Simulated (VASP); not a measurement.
# LaSi15C15 (a cell with a defect) in VASP: single point with HSE06

Aim: the single point of LaSi15C15 (a cell with a defect) with HSE06.

Everything below comes from runs of VASP 6.6.1. Logs are shortened: lines on timing, memory, paths and dates and some standing lists are left out, and cuts for length are marked.

## 1. The cell of the first run

The cell holds a defect, 31 atoms: a = 7.586 Å, b = 7.586 Å, c = 7.586 Å, α = 109.47°, β = 109.47°, γ = 109.47°.

## 2. Single point, HSE06, collinear spin

The input, POSCAR:

```
LaSi15C15
1.0
   -4.3797050000      4.3797050000     -4.3797050000
    4.3797050000      4.3797050000      4.3797050000
    4.3797050000     -4.3797050000     -4.3797050000
Si La C
15 1 15
Direct
   -0.0039151500     -0.0183705800      0.7376265500
    0.0018266000      0.2493922200      0.5127029500
    0.0018344000      0.5119003400      0.2501998400
   -0.0039599700      0.7368303500     -0.0175802400
    0.2544126400      0.0022222500      0.5083785900
    0.2544035700      0.5075675100      0.0030424600
    0.2517229300      0.7469112300      0.7477198200
    0.5053033700      0.0019292700      0.2513015000
    0.5053018900      0.2504881400      0.0027321200
    0.5021315300      0.4992773500      0.7563759600
    0.5021363700      0.7555698800      0.5000917500
    0.7271113000     -0.0074217900     -0.0065883300
    0.7510862400      0.2499969600      0.7518803000
    0.7494156800      0.4936611100      0.4944691300
    0.7510836900      0.7510717200      0.2508108200
    0.1858566600      0.2045909100      0.2053547000
    0.0000747000      0.2451954400      0.7627539600
    0.0036149800      0.4998850500      0.5006913700
    0.0000686300      0.7619471600      0.2460030600
    0.2540962700     -0.0051245800      0.7531356200
    0.2527614900      0.2510849600      0.5434726900
    0.2527721300      0.5427060800      0.2519055500
    0.2540804000      0.7523360200     -0.0043145400
    0.5049386500      0.0065135900      0.5039432600
    0.5259984300      0.2473941000      0.2481917400
    0.5049432400      0.5031360500      0.0073115100
    0.4954336600      0.7429168000      0.7437277900
    0.7543193700     -0.0005006800      0.2549454200
    0.7543376100      0.2541152600      0.0003094000
    0.7468576100      0.4942123700      0.7440995200
    0.7468669000      0.7433042100      0.4950359100
```

The input, INCAR.step1:

```
SYSTEM = LaSi15C15
PREC = Accurate ; ENCUT = 520
EDIFF = 1E-5 ; ISMEAR = -1
SIGMA = 0.01 ; LREAL = Auto
LASPH = .TRUE. ; NELM = 200
ALGO = Normal ; ISIF = 2
LWAVE = .TRUE. ; LCHARG = .FALSE.
ISPIN = 2 ; MAGMOM = 0.01 0 0 0.01 0 0 0.01 0 0 0 0 0.09 0 0 0 0.05 0 0 0 0.03 0 0 0.03 0.02 0.01 0.02 0.02 0.03 0.03 0 0
LORBIT = 11 ; NUPDOWN = 1.0
LMAXMIX = 6 ; NBANDS = 90
GGA = PE ; GGA_COMPAT = .FALSE.
```

The input, INCAR.step2:

```
SYSTEM = LaSi15C15
PREC = Accurate ; ENCUT = 520
EDIFF = 1E-6 ; ISMEAR = -1
SIGMA = 0.01 ; LREAL = Auto
LASPH = .TRUE. ; NELM = 200
ALGO = Normal ; ISIF = 2
LWAVE = .FALSE. ; LCHARG = .FALSE.
ISPIN = 2 ; MAGMOM = 0.01 0 0 0.01 0 0 0.01 0 0 0 0 0.09 0 0 0 0.05 0 0 0 0.03 0 0 0.03 0.02 0.01 0.02 0.02 0.03 0.03 0 0
LORBIT = 11 ; NUPDOWN = 1.0
LMAXMIX = 6 ; GGA = PE
LHFCALC = .TRUE. ; HFSCREEN = 0.2079
PRECFOCK = Fast ; NBANDS = 90
ISTART = 1 ; GGA_COMPAT = .FALSE.
```

The input, KPOINTS:

```
Automatic mesh
0
Gamma
  1 1 1
  0.25 0.25 0.25
```

Potentials or basis: VASP PAW PBE potentials, release 64 (Si, La, C).

Run with:

```sh
$ cat potpaw_PBE.64/Si/POTCAR potpaw_PBE.64/La/POTCAR potpaw_PBE.64/C/POTCAR > POTCAR
$ cp INCAR.step1 INCAR
$ mpirun -np 1 vasp_std > vasp.out
$ cp INCAR.step2 INCAR
$ mpirun -np 1 vasp_std > vasp.out
```

OUTCAR:

```text
SYSTEM = LaSi15C15
   PREC = Accurate
   ENCUT = 520
   EDIFF = 1E-6
   ISMEAR = -1
   LREAL = Auto
   LASPH = .TRUE.
   NELM = 200
   ISIF = 2
   ISPIN = 2
   LORBIT = 11
   NUPDOWN = 1.0
   GGA = PE
   LHFCALC = .TRUE.
   HFSCREEN = 0.2079
   PRECFOCK = Fast
   ISTART = 1

 ion  position               nearest neighbor table
   1  0.996  0.982  0.738-  31 1.85  20 1.89  17 1.93  16 2.91  15 3.02  14 3.02   5 3.02   4 3.03
                             7 3.04   2 3.06  11 3.06
   2  0.002  0.249  0.513-  21 1.83  28 1.91  17 1.91  18 1.93  13 3.03   6 3.04   1 3.06  16 3.08
                             8 3.08  14 3.08   7 3.08  15 3.09   5 3.10  10 3.10
   3  0.002  0.512  0.250-  22 1.83  29 1.91  19 1.91  18 1.93  15 3.03   5 3.04   4 3.06  16 3.08
                             9 3.08  14 3.08   7 3.08  13 3.09   6 3.10  11 3.10
   4  0.996  0.737  0.982-  30 1.85  23 1.89  19 1.93  16 2.91  13 3.02  14 3.02   6 3.02   1 3.03
                             7 3.04   3 3.06  10 3.06
   5  0.254  0.002  0.508-  21 1.82  20 1.88  24 1.90  19 1.92   1 3.02   3 3.04   9 3.06  11 3.06
                             7 3.06  13 3.08  10 3.08   2 3.10  15 3.12   8 3.15  16 3.16
   6  0.254  0.508  0.003-  22 1.82  23 1.88  26 1.90  17 1.92   4 3.02   2 3.04   8 3.06  10 3.06
                             7 3.06  15 3.08  11 3.08   3 3.10  13 3.12   9 3.15  16 3.16
   7  0.252  0.747  0.748-  20 1.86  23 1.86  27 1.87  18 1.88  12 2.95   1 3.04   4 3.04   5 3.06
                             6 3.06   2 3.08   3 3.08  11 3.09  10 3.09  14 3.11   9 3.12   8 3.12
   8  0.505  0.002  0.251-  25 1.82  28 1.89  24 1.91  23 1.91  12 2.97  14 3.05   6 3.06  11 3.07
                            15 3.08   2 3.08   9 3.08  13 3.10   7 3.12   5 3.15  16 3.26
   9  0.505  0.250  0.003-  25 1.82  29 1.89  26 1.91  20 1.91  12 2.97  14 3.05   5 3.06  10 3.07
                            13 3.08   3 3.08   8 3.08  15 3.10   7 3.12   6 3.15  16 3.26
  10  0.502  0.499  0.756-  21 1.81  26 1.89  27 1.90  30 1.90  12 3.06  15 3.06   4 3.06   6 3.06
                             9 3.07   5 3.08   7 3.09  13 3.09   2 3.10
  11  0.502  0.756  0.500-  22 1.81  24 1.89  27 1.90  31 1.90  12 3.06  13 3.06   5 3.06   1 3.06
                             8 3.07   6 3.08   7 3.09  15 3.09   3 3.10
  12  0.727  0.993  0.993-  27 1.85  28 1.91  29 1.91  16 2.85   7 2.95   8 2.97   9 2.97  10 3.06
                            11 3.06  15 3.09  13 3.09
  13  0.751  0.250  0.752-  24 1.87  29 1.87  17 1.88  30 1.88   4 3.02   2 3.03  11 3.06   9 3.08
                             5 3.08  10 3.09   3 3.09  12 3.09   8 3.10  14 3.10   6 3.12
  14  0.749  0.494  0.494-  25 1.82  18 1.90  30 1.90  31 1.90   4 3.02   1 3.02   8 3.05   9 3.05
                             2 3.08   3 3.08  15 3.10  13 3.10   7 3.11
  15  0.751  0.751  0.251-  26 1.87  28 1.87  19 1.88  31 1.88   1 3.02   3 3.03  10 3.06   8 3.08
                             6 3.08  11 3.09   2 3.09  12 3.09   9 3.10  14 3.10   5 3.12
  16  0.186  0.205  0.205-  22 2.32  21 2.32  25 2.38  12 2.85   1 2.91   4 2.91   3 3.08   2 3.08
                             6 3.16   5 3.16   9 3.26   8 3.26
  17  0.000  0.245  0.763-  13 1.88   2 1.91   6 1.92   1 1.93
  18  0.004  0.500  0.501-   7 1.88  14 1.90   2 1.93   3 1.93
[... 268 lines left out ...]
      5      -7.6451      1.00000
      6      -7.6101      1.00000
[... 69 lines left out ...]
     76      12.4856      0.00000
     77      12.7952      0.00000
 Fermi energy:         8.1824162349

 spin component 2

 k-point     1 :       0.2500    0.2500    0.2500
  band No.  band energies     occupation
      1     -24.7927      1.00000
      2      -9.0164      1.00000
      3      -8.8337      1.00000
      4      -8.5232      1.00000
      5      -7.5848      1.00000
      6      -7.5838      1.00000
[... 69 lines left out ...]
     76      12.5478      0.00000
     77      12.8400      0.00000
 [bands above 77 left out]

------------------------ aborting loop because EDIFF is reached ----------------------------------------

  FORCE on cell =-STRESS in cart. coord.  units (eV):
  Direction    XX          YY          ZZ          XY          YZ          ZX
  --------------------------------------------------------------------------------------
  -------------------------------------------------------------------------------------
  Total       13.4679298      6.5096589      6.5014522      0.4135285     -3.4584561     -0.4237653
  in kB       64.2120975     31.0366079     30.9974799      1.9716121    -16.4891502     -2.0204188
  external PRESSURE =      42.0820618 kB  Pullay stress =       0.0000000 kB

 VOLUME and BASIS-vectors are now :
 -----------------------------------------------------------------------------
  energy-cutoff  :      520.00
  volume of cell :      336.04
      direct lattice vectors                 reciprocal lattice vectors
    -4.379705000  4.379705000 -4.379705000     0.000000000  0.114162940 -0.114162940
     4.379705000  4.379705000  4.379705000     0.114162940  0.114162940  0.000000000
     4.379705000 -4.379705000 -4.379705000     0.114162940  0.000000000 -0.114162940

 POSITION                                       TOTAL-FORCE (eV/Angst)
 -----------------------------------------------------------------------------------
      3.16728      5.43122     -3.29390        -0.258914      0.030758      0.062788
      3.32975     -1.14522     -1.16122        -0.029727      0.015232     -0.086517
      3.32974      1.15421      1.13814        -0.028814      0.085670     -0.012973
      3.16745      3.28675     -5.43797        -0.259431     -0.062864     -0.031690
      1.12203     -1.10256     -3.33107         0.107929      0.039490     -0.010956
      1.12211      3.32388      1.09546         0.107281      0.016939     -0.036874
[... 23 lines left out ...]
      2.15242      2.17658     -4.36545         0.043254      0.044381     -0.060345
      2.15251      4.35840     -2.18371         0.042595      0.059219     -0.039289
 -----------------------------------------------------------------------------------
    total drift:                                0.039407     -0.037897      0.028077

  FREE ENERGIE OF THE ION-ELECTRON SYSTEM (eV)
  ---------------------------------------------------
  free  energy   TOTEN  =      -259.7251252405 eV

  energy  without entropy=     -259.7251252405  energy(sigma->0) =     -259.72512524

 total charge

# of ion       s       p       d       f       tot
--------------------------------------------------
    1        0.737   0.942   0.000   0.000   1.678
    2        0.712   0.980   0.000   0.000   1.692
    3        0.712   0.980   0.000   0.000   1.692
    4        0.736   0.942   0.000   0.000   1.678
    5        0.715   0.996   0.000   0.000   1.710
    6        0.715   0.996   0.000   0.000   1.710
[... 23 lines left out ...]
   30        0.836   1.718   0.000   0.000   2.554
   31        0.836   1.718   0.000   0.000   2.554
--------------------------------------------------
tot         25.481  46.103   1.109   0.217  72.910

 magnetization (x)

# of ion       s       p       d       f       tot
--------------------------------------------------
    1        0.005   0.017   0.000   0.000   0.022
    2       -0.000   0.001   0.000   0.000   0.000
    3       -0.000   0.001   0.000   0.000   0.000
    4        0.005   0.017   0.000   0.000   0.022
    5       -0.000   0.003   0.000   0.000   0.003
    6       -0.000   0.003   0.000   0.000   0.003
[... 23 lines left out ...]
   30       -0.000  -0.002   0.000   0.000  -0.002
   31       -0.000  -0.002   0.000   0.000  -0.002
--------------------------------------------------
tot          0.078   0.336   0.061   0.032   0.507
```

Run time: 45 min. Hardware: 1 thread of Intel Xeon 8259CL, shared host; peak memory 0.74 GiB.

Results:

```
Free energy                                           : -259.7251 eV
Pressure                                              : 4.2 GPa
Largest force                                         : 0.269 eV/Å
Net moment                                            : 1.00 μB per cell
Site moments                                          : Si +0.02, +0.00, +0.01, +0.17 (each value once); La +0.10; C -0.00, +0.00, +0.03, +0.02, +0.01 (each value once) μB
Valence electrons inside the program's atomic spheres : Si 1.68, 1.69, 1.71, 1.74, 1.70, 1.72, 1.73 (each value once); La 9.04; C 2.51, 2.52, 2.55, 2.61, 2.60, 2.56, 2.54 (each value once)
```

Forces in eV/Å, atoms in the order of the input:
```
Si  -0.259  0.031  0.063
Si  -0.030  0.015 -0.087
Si  -0.029  0.086 -0.013
Si  -0.259 -0.063 -0.032
Si   0.108  0.039 -0.011
Si   0.107  0.017 -0.037
Si   0.014 -0.021  0.019
Si   0.023  0.058 -0.019
Si   0.021  0.024 -0.058
Si  -0.028 -0.115  0.038
Si  -0.027 -0.038  0.113
Si   0.108 -0.132  0.133
Si   0.002 -0.040  0.014
Si  -0.066 -0.031  0.031
Si   0.002 -0.010  0.040
La   0.173  0.052 -0.056
C    0.052 -0.030  0.007
C    0.063  0.016 -0.015
C    0.055 -0.004  0.033
C   -0.017 -0.023  0.007
C   -0.018 -0.016 -0.005
C   -0.021 -0.003  0.016
C   -0.015 -0.008  0.027
C   -0.001  0.010 -0.041
C   -0.082  0.051 -0.054
C    0.003  0.040 -0.011
C    0.075  0.035 -0.035
C   -0.022 -0.027  0.012
C   -0.021 -0.018  0.021
C    0.043  0.044 -0.060
C    0.043  0.059 -0.039
```

Stress tensor (GPa, compression positive):
```
 6.42  0.20 -0.20
 0.20  3.10 -1.65
-0.20 -1.65  3.10
```

Caveat: the k points lie up to 1.01 Å⁻¹ apart, too coarse for converged energies, forces and pressures; the PAW data sets were made with another functional, which shifts forces and pressure a little; the total moment is fixed, so each spin has its own Fermi level and the state may be an excited one.
